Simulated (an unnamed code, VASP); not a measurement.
**Two plane-wave programs on InSb**

```
In Sb
1.0
     0.00000    3.23307    3.23307
     3.23307    0.00000    3.23307
     3.23307    3.23307    0.00000
In Sb
1 1
Cartesian
  0.0000 -0.1547 0.0000
  4.8496 4.9955 4.8496
```

Change from the starting cell: mode 6 frozen in at -0.156 Å, equal normal strain along x, y and z -0.0083.

Alike in both runs: task single point; functional PBEsol; k mesh 12 × 12 × 12; occupations gaussian, width 0.15 eV; no spin polarisation.

```csv
,VASP,unnamed code
version,VASP 6.6.1,unnamed code
potentials or method,"VASP PAW PBE potentials, release 64 (In_d, Sb), cutoff 500 eV","scalar-relativistic, plane waves, PAW"
valence electrons in the cell,18,28
```

|  | VASP | unnamed code | unnamed code less VASP |
| --- | --- | --- | --- |
| gap on the k mesh at the Fermi level (eV) | none | none | - |
| pressure (GPa) | 2.6 | 2.6 | 0.00 |
| traceless stress, the component that is largest in VASP (GPa) | 5.94 | 5.91 | -0.022 |
| rms of the force components (eV/Å) | 1.148 | 1.142 | -0.0054 |

VASP's potentials were made for PBE, not for PBEsol, and the unnamed code warns of the same on its side. Atom by atom the forces differ by 0.005 eV/Å (rms over components). A gap of «none» marks a metal or a gap that the smearing closes. With one functional, cell and mesh, what is left measures potentials, basis and numerics. VASP's potentials hold 18 valence electrons a cell and the unnamed code's 28, so a difference there can come from the potentials and not from the codes.

Neither program's run includes spin-orbit coupling.

How long it took:

|  | VASP | unnamed code |
| --- | --- | --- |
| wall time | not given | 15 s |
| run on | 1 core | 1 thread |
| processor | Intel Xeon 6975P-C | Intel Xeon 6975P-C (Granite Rapids) |
| launch command | `mpirun -np 1 vasp_std > vasp.out` | `dft run input.yaml --threads 1 --pin off --max-ram 2048MiB --backend cpu --events-out ev --progress --plain --runs-dir out` |

Each time is that of a single run on a host shared with other jobs, which can slow it. A run may also have computed things that aren't shown. The unnamed code was a development build.
